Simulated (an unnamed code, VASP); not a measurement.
**BeTeS4 in VASP and in the unnamed code**

```
CELL_PARAMETERS angstrom
0.00000 4.15089 4.15089
4.15089 0.00000 4.15089
4.15089 4.15089 0.00000
ATOMIC_POSITIONS crystal
Be 0.75000 0.75000 0.75000
Te 0.25000 0.25000 0.25000
S 0.88898 0.33307 0.88898
S 0.88898 0.88898 0.33307
S 0.88898 0.88898 0.88898
S 0.33307 0.88898 0.88898
```

Change from the starting cell: species swapped into the CsClO4 type (F-43m, No. 216).

Alike in both runs: functional PBE; k mesh 3 × 3 × 3; occupations gaussian, width 0.15 eV; no spin polarisation.

The unnamed code relaxed the structure, and its values are those at the end. VASP's run is a single point on that final structure, the one shown.

|  | VASP | unnamed code |
| --- | --- | --- |
| version | VASP 6.6.1 | unnamed code |
| potentials or method | VASP PAW PBE potentials, release 64 (Be, Te, S) | scalar-relativistic, plane waves, PAW |
| plane-wave cutoff (eV) | 600 | 420 |
| valence electrons in the cell | 32 | 42 |

|  | VASP | unnamed code | unnamed code less VASP |
| --- | --- | --- | --- |
| gap on the k mesh at the Fermi level (eV) | none | none | - |
| pressure (GPa) | 0.0 | 0.1 | +0.04 |

A gap of «none» marks a metal or a gap that the smearing closes. VASP's potentials hold 32 valence electrons a cell and the unnamed code's 42, so a difference there can come from the potentials and not from the codes.

The k mesh is coarse, so the values compare programs but aren't converged. Spin-orbit coupling is off throughout.

Cost of the runs:

- unnamed code: 16 s of wall time on 1 thread of an AMD EPYC 7R43 (Zen 3), started by `dft run input.yaml --threads 1 --pin off --max-ram 2560MiB --backend cpu --events-out ev --progress --plain --runs-dir out`.

Each time is that of a single run on a shared host, so it is rough. The unnamed code's time covers its whole relaxation, of 7 steps. The unnamed code was a development build.
